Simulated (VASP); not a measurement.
Write the native input for VASP 6.6.1 that does the following.

```
Task                   : single point
Functional             : PBE
Potentials or basis    : VASP PAW PBE potentials, release 64 (Al)
Cutoff                 : 520 eV
k mesh                 : 9 × 9 × 9
Occupations            : fermi-dirac, width 0.08 eV
Spin                   : no spin polarisation
Dipole correction      : no
Further INCAR settings : ALGO = Normal; EDIFF = 1e-06; NBANDS = 10
```

The structure of Al lies in POSCAR:

```
Al
1.0
    0.0000000000      3.0433706869      3.0433706869
    3.0433706869      0.0000000000      3.0433706869
    3.0433706869      3.0433706869      0.0000000000
Al
2
Direct
    0.0000000000      0.0000000000      0.0000000000
    0.2500000000      0.2500000000      0.2500000000
```

This cell differs from its parent crystal: volume scaled by 1.02.

These files were run (other wordings do the same):

INCAR

```
ALGO = Normal
EDIFF = 1E-6
ENCUT = 520
GGA = PE
ISIF = 2
ISMEAR = -1
LASPH = True
LCHARG = False
LREAL = False
LWAVE = False
NBANDS = 10
NELM = 100
PREC = Accurate
SIGMA = 0.08
```

KPOINTS

```
k-points
0
Gamma
  9 9 9
```

Potentials or basis: VASP PAW PBE potentials, release 64 (Al).

Launch:

```console
$ cat potpaw_PBE.64/Al/POTCAR > POTCAR
$ mpirun -np 1 vasp_std > vasp.out
```

Results of the run:

* Pressure: -0.7 GPa
* Band gap on the k mesh: zero (band 3 reaches 4.72 eV, above the bottom of band 4 at 1.70 eV)

Wall time 21 s on 1 thread of AMD EPYC 7R13, with other jobs on the host, peak memory 0.14 GiB.
